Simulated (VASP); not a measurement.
Be3NiS4: relaxation of cell and atoms with PBE

Be3NiS4:

```
Be Ni S
1.0
     4.95870    0.00000    0.00000
     0.00000    4.95870    0.00000
     0.00000    0.00000    4.95870
Be Ni S
3 1 4
Direct
  0.50000 0.50000 0.00000
  0.50000 0.00000 0.50000
  0.00000 0.50000 0.50000
  0.00000 0.00000 0.00000
  0.25944 0.25944 0.25944
  0.25944 0.74056 0.74056
  0.74056 0.25944 0.74056
  0.74056 0.74056 0.25944
```

```
Program                : VASP 6.6.1
Task                   : relaxation of cell and atoms
Functional             : PBE
Potentials or basis    : VASP PAW PBE potentials, release 64 (Be, Ni, S)
Cutoff                 : 600 eV
k mesh                 : 6 × 6 × 6
Occupations            : gaussian, width 0.1 eV
Spin                   : no spin polarisation
Dipole correction      : no
Further INCAR settings : ALGO = Normal; EDIFF = 1e-06; IBRION = 2; EDIFFG = -0.01; NSW = 60; ISIF = 3
```

| Item | Value |
| --- | --- |
| Relaxed volume | 15.03 Å³/atom |
| Relaxed cell | a = 4.936 Å, b = 4.936 Å, c = 4.936 Å, α = 90.00°, β = 90.00°, γ = 90.00° |
| Space group after relaxing (to 0.05 Å) | P-43m (No. 215) |
| Energy gained by relaxing | 1.3 meV/atom |
| Ionic steps | 5 |
| Pressure after relaxing | 0.0 GPa |
| Largest force after relaxing | 0.008 eV/Å |
| Band gap on the k mesh | zero (band 20 reaches 5.43 eV, above the bottom of band 21 at 4.76 eV) |

Forces on the atoms (eV/Å):
```
Be   0.000  0.000  0.000
Be   0.000  0.000  0.000
Be   0.000  0.000  0.000
Ni   0.000  0.000  0.000
S   -0.005 -0.005 -0.005
S   -0.005  0.005  0.005
S    0.005 -0.005  0.005
S    0.005  0.005 -0.005
```

The path:
| step | energy change (eV) | largest force (eV/Å) | pressure (GPa) | volume (Å³) |
| --- | --- | --- | --- | --- |
| 1 | 0.0000 | 0.1724 | -1.23 | 121.93 |
| 2 | -0.0097 | 0.0347 | 0.26 | 119.88 |
| 3 | -0.0099 | 0.0470 | 0.16 | 120.07 |
| 4 | -0.0099 | 0.0500 | 0.14 | 120.10 |
| 5 | -0.0102 | 0.0085 | 0.02 | 120.25 |

Final structure:
```
CELL_PARAMETERS angstrom
4.93588 0.00000 0.00000
0.00000 4.93588 0.00000
0.00000 0.00000 4.93588
ATOMIC_POSITIONS crystal
Be 0.50000 0.50000 0.00000
Be 0.50000 0.00000 0.50000
Be 0.00000 0.50000 0.50000
Ni 0.00000 0.00000 0.00000
S 0.25827 0.25827 0.25827
S 0.25827 0.74173 0.74173
S 0.74173 0.25827 0.74173
S 0.74173 0.74173 0.25827
```

Levels at points of the mesh, in eV from the Fermi level:
| k point | band 17 | band 18 | band 19 | band 20 | band 21 | band 22 | band 23 | band 24 |
| --- | --- | --- | --- | --- | --- | --- | --- | --- |
| (0.00, 0.00, 0.00) | -1.36 | -1.36 | 0.31 | 0.31 | 0.31 | 2.88 | 2.88 | 2.88 |
| (0.50, 0.00, 0.00) | -1.28 | -1.06 | -0.53 | -0.36 | -0.36 | 3.44 | 4.33 | 5.52 |
| (0.50, 0.50, 0.00) | -1.18 | -0.99 | -0.70 | -0.01 | -0.01 | 4.78 | 4.78 | 5.58 |
| (0.50, 0.50, 0.50) | -1.01 | -1.01 | 0.28 | 0.28 | 0.28 | 4.38 | 4.38 | 4.38 |

Run time: 2.2 min on 1 thread of AMD EPYC 9R45 96-Core Processor (Zen 5), with other jobs on the host, peak memory 0.26 GiB.

Caveat: the run has no spin polarisation. With open d or f shells a metallic result of PBE can be an artefact of self-interaction; +U or a hybrid may open a gap.
